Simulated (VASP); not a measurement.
Runs of VASP 6.6.1 on BiTe3. The structure is that of space group R3m (No. 160), or close to it. The cells are those of the table. 

| level | cell | k mesh | cutoff (eV) | gap on the mesh (eV) | pressure (GPa) | largest force (eV/Å) |
| --- | --- | --- | --- | --- | --- | --- |
| revPBE | a = 8.658 Å, angles 28.9°, 4 atoms | 4 × 4 × 4 | 500 | none | (a) | 0.14 |
| RPBE | a = 8.658 Å, angles 28.9°, 4 atoms | 4 × 4 × 4 | 500 | none | 1.1 | 0.14 |
| r2SCAN | a = 8.658 Å, angles 28.9°, 4 atoms | 4 × 4 × 4 | 550 | none | -0.8 | 0.27 |
| PBEsol | a = 8.600 Å, angles 28.9°, 4 atoms | 7 × 7 × 7 | 500 | none | -1.6 | 0.05 |
| PBEsol | a = 8.541 Å, angles 28.9°, 4 atoms | 7 × 7 × 7 | 500 | none | (b) | 0.04 |

Alike in all rows: task single point; potentials or basis VASP PAW PBE potentials, release 64 (Bi_d, Te); no spin polarisation; smearing fermi-dirac 0.05 eV.

**Question.** Estimate the missing entries.

**Answer.** (a) 0.8; (b) -0.6.

Caveats: some runs use coarse meshes; the PAW data sets were made with another functional, which shifts forces and pressure a little; spin-orbit coupling is left out, which moves the levels of the heavy elements; an odd number of electrons without spin polarisation forces a metal; a magnetic or distorted state may lie lower.

A k mesh can miss the band edges, and the runs leave out spin-orbit coupling on Bi, Te.

A gap of «none» marks levels without a gap at the run's occupations.

Wall time of the runs with 4 atoms in the input: RPBE single point, 2.4 min; revPBE single point, 2.7 min; PBEsol single point (2 runs), 13 to 14 min each; r2SCAN single point, 18 min. They ran on one MPI rank of Intel Xeon 8481C. Launch command: `mpirun -np 1 vasp_std > vasp.out`. This isn't a like-for-like benchmark. The hosts were shared with other jobs, which can slow a run.
